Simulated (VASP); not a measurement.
# Hf4Pt (P6/mmm) in VASP: single point with PBE+D3(BJ)

Aim: the single point of Hf4Pt with PBE+D3(BJ).

All numbers are computed with VASP 6.6.1; they aren't measurements. Logs are shortened: lines on timing, memory, paths and dates and some standing lists are left out, and cuts for length are marked.

### Step 1. The cell of the first run

It takes space group P6/mmm (No. 191, hexagonal). The conventional cell has a = 4.791 Å, b = 4.791 Å, c = 5.521 Å, α = 90.00°, β = 90.00°, γ = 120.00°. Within 3.6 Å of Hf (site symmetry 3m) lie 5 Hf at 2.72 to 2.80 Å and 3 Pt at 3.08 Å. Within 4.1 Å of Pt (site symmetry 6/mmm) lie 12 Hf at 3.08 Å.

### Step 2. Single point, PBE+D3(BJ)

Contents of INCAR:

```
PREC = Accurate
ENCUT = 500
EDIFF = 1E-6
ISMEAR = 0
SIGMA = 0.1
LREAL = False
LASPH = True
NELM = 120
ALGO = Normal
ISIF = 2
LWAVE = False
LCHARG = True
GGA = PE
IVDW = 12
LELF = True
LVHAR = True
NBANDS = 33
GGA_COMPAT = False
```

Contents of KPOINTS:

```
Automatic mesh
0
Gamma
  12 12 8
```

Contents of POSCAR:

```
Hf4Pt
1.0
    4.7906703211      0.0000000000      0.0000000000
   -2.3953351605      4.1488421993      0.0000000000
    0.0000000000      0.0000000000      5.5211328932
Hf Pt
4 1
Direct
    0.3333333333      0.6666666667      0.7535746904
    0.3333333333      0.6666666667      0.2464253096
    0.6666666667      0.3333333333      0.2464253096
    0.6666666667      0.3333333333      0.7535746904
    0.0000000000      0.0000000000      0.0000000000
```

Potentials or basis: VASP PAW PBE potentials, release 64 (Hf_pv, Pt).

On the command line:

```bash
$ cat potpaw_PBE.64/Hf_pv/POTCAR potpaw_PBE.64/Pt/POTCAR > POTCAR
$ mpirun -np 1 vasp_std > vasp.out
```

OUTCAR:

```text
PREC = Accurate
   ENCUT = 500
   EDIFF = 1E-6
   ISMEAR = 0
   LREAL = False
   LASPH = True
   NELM = 120
   ISIF = 2
   GGA = PE
   IVDW = 12
 IVDW          = 12

 ion  position               nearest neighbor table
   1  0.333  0.667  0.754-   2 2.72   4 2.77   4 2.77   4 2.77   2 2.80   5 3.08   5 3.08   5 3.08

   2  0.333  0.667  0.246-   1 2.72   3 2.77   3 2.77   3 2.77   1 2.80   5 3.08   5 3.08   5 3.08

   3  0.667  0.333  0.246-   4 2.72   2 2.77   2 2.77   2 2.77   4 2.80   5 3.08   5 3.08   5 3.08

   4  0.667  0.333  0.754-   3 2.72   1 2.77   1 2.77   1 2.77   3 2.80   5 3.08   5 3.08   5 3.08

   5  0.000  0.000  0.000-   1 3.08   2 3.08   3 3.08   4 3.08   3 3.08   4 3.08   1 3.08   2 3.08
                             3 3.08   4 3.08   1 3.08   2 3.08

  LATTYP: Found a hexagonal cell.
 ALAT       =     4.7906703211
 C/A-ratio  =     1.1524760677

  Lattice vectors:

 A1 = (   4.7906703211,   0.0000000000,   0.0000000000)
 A2 = (  -2.3953351605,   4.1488421993,   0.0000000000)
 A3 = (   0.0000000000,   0.0000000000,   5.5211328932)

Analysis of symmetry for initial positions (statically):
=====================================================================
 Subroutine PRICEL returns:
 Original cell was already a primitive cell.

 Routine SETGRP: Setting up the symmetry group for a
 hexagonal supercell.

 Subroutine GETGRP returns: Found 24 space group operations
 (whereof 24 operations were pure point group operations)
 out of a pool of 24 trial point group operations.

The static configuration has the point symmetry D_6h.

Analysis of symmetry for dynamics (positions and initial velocities):
=====================================================================
 Subroutine PRICEL returns:
 Original cell was already a primitive cell.

 Routine SETGRP: Setting up the symmetry group for a
 hexagonal supercell.

 Subroutine GETGRP returns: Found 24 space group operations
 (whereof 24 operations were pure point group operations)
 out of a pool of 24 trial point group operations.

The dynamic configuration has the point symmetry D_6h.

 Subroutine INISYM returns: Found 24 space group operations
 (whereof 24 operations are pure point group operations),
 and found     1 'primitive' translations

----------------------------------------------------------------------------------------

                                     Primitive cell

[... 97 lines left out ...]
   LREAL  =      F    real-space projection
   EDIFFG = 0.1E-04   stopping-criterion for IOM
   NSW    =      0    number of steps for IOM
   IBRION =     -1    ionic relax: 0-MD 1-quasi-New 2-CG
   NFREE  =      0    steps in history (QN), initial steepest desc. (CG)
   ISIF   =      2    stress and relaxation
   ISYM   =      2    0-nonsym 1-usesym 2-fastsym
   POTIM  = 0.5000    time-step for ionic-motion
   TEBEG  =    0.0;   TEEND  =   0.0 temperature during run
   PSTRESS=    0.0 pullay stress
   NELECT =      50.0000    total number of electrons
   NUPDOWN=      -1.0000    fix difference up-down
   EMIN   =  10.00;   EMAX   =-10.00  energy-range for DOS
   EFERMI =   0.00;   METHOD = LEGACY
   ISMEAR =     0;   SIGMA  =   0.10  broadening in eV -4-tet -1-fermi 0-gaus
   EFERMI_NEDOS =   21; number of points for ismear=-14 and -15
   IALGO  =     38    algorithm
   IMIX   =      4    mixing-type and parameters
     AMIX     =   0.40;   BMIX     =  1.00
     AMIX_MAG =   1.60;   BMIX_MAG =  1.00
  volume/ion in A,a.u.               =      21.95       148.11
  Fermi-wavevector in a.u.,A,eV,Ry     =   1.259740  2.380564 21.591707  1.586946
  Thomas-Fermi vector in A             =   2.393285
   LORBIT       =      0    0 simple, 1 ext, 2 COOP (PROOUT), +10 PAW based schemes
   GGA     = PE    functional components
   LHFCALC =     F    Hartree Fock is set to
   AEXX    =    0.0000 exact exchange contribution
   IVDW    =    12    specifies the selected vdW correction
   LEPSILON=     F    determine dielectric tensor
   LRPA    =     F    only Hartree local field effects (RPA)
 non-spin polarized calculation
 Gauss-broadening in eV      SIGMA  =   0.10
  energy-cutoff  :      500.00
  volume of cell :      109.74
 maximum number of plane-waves:      2812
 NGX is ok and might be reduce to    36

 number of electron      50.0000009 magnetization

 Free energy of the ion-electron system (eV)
  ---------------------------------------------------
  ext. energy  EPLUGINS =         0.00000000
  ---------------------------------------------------
  free energy    TOTEN  =       -42.58656462 eV

  energy without entropy =      -42.56090501  energy(sigma->0) =      -42.57373482

 E-fermi :   4.9471     XC(G=0): -11.1989

 val. band max:        4.9470877638   @ k =   0.3333   0.1667   0.0000
 cond. band min:       4.9502612924   @ k =   0.5000  -0.0000   0.2500
 fundamental gap:      0.0031735286
 Fermi energy:         4.9470946869

 k-point     1 :       0.0000    0.0000    0.0000
  band No.  band energies     occupation
      1     -26.2388      2.00000
      2     -26.0340      2.00000
      3     -26.0340      2.00000
      4     -25.9291      2.00000
      5     -25.8376      2.00000
      6     -25.8376      2.00000
[... 853 lines left out ...]
     32       7.6919      0.00000
     33       8.9270      0.00000

 [... further k-points ...]

------------------------ aborting loop because EDIFF is reached ----------------------------------------

 Edisp (eV)   -2.37030

 E8    (eV) :    -1.2353

  FORCE on cell =-STRESS in cart. coord.  units (eV):
  Direction    XX          YY          ZZ          XY          YZ          ZX
  --------------------------------------------------------------------------------------
  -------------------------------------------------------------------------------------
  Total      -0.42574    -0.42574    -0.42483    -0.00000     0.00000     0.00000
  in kB      -6.21595    -6.21595    -6.20262    -0.00000     0.00000     0.00000
  external pressure =       -6.21 kB  Pullay stress =        0.00 kB

 VOLUME and BASIS-vectors are now :
 -----------------------------------------------------------------------------
  energy-cutoff  :      500.00
  volume of cell :      109.74
      direct lattice vectors                 reciprocal lattice vectors
     4.790670321  0.000000000  0.000000000     0.208739056  0.120515550  0.000000000
    -2.395335161  4.148842199  0.000000000     0.000000000  0.241031100  0.000000000
     0.000000000  0.000000000  5.521132893     0.000000000  0.000000000  0.181122248

 POSITION                                       TOTAL-FORCE (eV/Angst)
 -----------------------------------------------------------------------------------
     -0.00000      2.76589      4.16059         0.000000      0.000000      0.032079
     -0.00000      2.76589      1.36055         0.000000      0.000000     -0.032079
      2.39534      1.38295      1.36055        -0.000000     -0.000000     -0.032079
      2.39534      1.38295      4.16059        -0.000000      0.000000      0.032079
      0.00000      0.00000      0.00000         0.000000      0.000000      0.000000
 -----------------------------------------------------------------------------------
    total drift:                                0.000000      0.000000      0.000000

  FREE ENERGIE OF THE ION-ELECTRON SYSTEM (eV)
  ---------------------------------------------------
  free  energy   TOTEN  =       -44.9568616512 eV

  energy  without entropy=      -44.9312020421  energy(sigma->0) =      -44.94403185
```

It took 12 min on 1 thread of Intel Xeon 8259CL, shared host; peak memory 0.39 GiB.

Results:

* Free energy: -44.9569 eV
* Pressure: -0.6 GPa
* Largest force: 0.032 eV/Å
* Band gap on the k mesh: zero (bands 25 and 26 overlap by 1.27 eV)
* Dispersion energy per atom: -0.474 eV

Forces on the atoms (eV/Å):
```
Hf   0.000  0.000  0.032
Hf   0.000  0.000 -0.032
Hf   0.000  0.000 -0.032
Hf   0.000  0.000  0.032
Pt   0.000  0.000  0.000
```

Levels at points of the mesh, in eV from the Fermi level:
```csv
k point,band 23,band 24,band 25,band 26,band 27,band 28
"(0.00, 0.00, 0.00)",-0.83,-0.66,-0.66,0.76,0.90,0.90
"(0.50, 0.00, 0.00)",-0.79,-0.50,-0.45,-0.45,0.04,1.04
"(0.00, 0.00, 0.50)",-0.25,0.21,0.78,0.78,0.82,1.52
"(0.50, 0.00, 0.50)",-1.29,-0.58,-0.33,0.24,0.54,0.78
```

Caveat: spin-orbit coupling is left out, which moves the levels of the heavy elements.
